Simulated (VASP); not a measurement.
A run of VASP 6.6.1 is set up as follows.

POSCAR

```
HfC
1.0
   -1.3966732300      2.4971805100      1.8473367300
    1.3966732300     -2.4971805100      1.8473367300
    1.3966732300      2.4971805100     -1.8473367300
Hf C
1 1
Direct
    0.9847118300      0.9847118300      0.0000000000
    0.6794548300      0.1794548300      0.5000000000
```

File INCAR.step1:

```
SYSTEM = HfC
ALGO     = Normal         ! electronic algorithm
EDIFF    = 1E-5           ! SCF threshold, eV
ENCUT    = 520            ! plane-wave cutoff, eV
GGA      = PE             ! functional
ISIF     = 2              ! what is computed and relaxed
ISMEAR   = -1             ! smearing method
LASPH    = .TRUE.         ! aspherical terms in the spheres
LCHARG   = .FALSE.        ! write CHGCAR
LREAL    = .FALSE.        ! projectors in reciprocal space
LWAVE    = .TRUE.         ! write WAVECAR
NBANDS   = 14             ! bands
NELM     = 80             ! most SCF steps
PREC     = Accurate       ! precision mode
SIGMA    = 0.05           ! smearing width, eV
```

The input INCAR.step2:

```
SYSTEM = HfC
ALGO     = Normal         ! electronic algorithm
EDIFF    = 1E-6           ! SCF threshold, eV
ENCUT    = 520            ! plane-wave cutoff, eV
GGA      = PE             ! functional
HFSCREEN = 0.2079         ! screening, 1/A
ISIF     = 2              ! what is computed and relaxed
ISMEAR   = -1             ! smearing method
ISTART   = 1            
LASPH    = .TRUE.         ! aspherical terms in the spheres
LCHARG   = .FALSE.        ! write CHGCAR
LHFCALC  = .TRUE.         ! exact exchange
LREAL    = .FALSE.        ! projectors in reciprocal space
LWAVE    = .FALSE.        ! write WAVECAR
NBANDS   = 14             ! bands
NELM     = 80             ! most SCF steps
PREC     = Accurate       ! precision mode
PRECFOCK = Normal       
SIGMA    = 0.05           ! smearing width, eV
```

File KPOINTS:

```
k-points
0
G
  6 6 6
  0 0 0
```

Potentials or basis: VASP PAW PBE potentials, release 64 (Hf_pv, C).

Command:

```console
$ cat potpaw_PBE.64/Hf_pv/POTCAR potpaw_PBE.64/C/POTCAR > POTCAR
$ cp INCAR.step1 INCAR
$ mpirun -np 1 vasp_std > vasp.out
$ cp INCAR.step2 INCAR
$ mpirun -np 1 vasp_std > vasp.out
```

Problem. Estimate the largest force.

Solution. 11.917 eV/Å.

Problem. Predict the band gap on the k mesh.

Solution. 1.11 eV (least direct gap 1.49 eV).

Problem. Estimate the pressure.

Solution. 65.0 GPa.

Forces on the atoms (eV/Å):
```
Hf    0.000   0.000  11.917
C     0.000   0.000 -11.917
```

Caveat: the k points lie up to 0.43 Å⁻¹ apart; the PAW data sets were made with another functional, which shifts forces and pressure a little; spin-orbit coupling is left out, which moves the levels of the heavy elements. A k mesh can miss the band edges.

Timing: the HSE06 single point behind this (2 atoms in its input) took 50 min on one MPI rank of Intel Xeon 6975P-C (Granite Rapids). The host was shared with other jobs, which can slow a run.
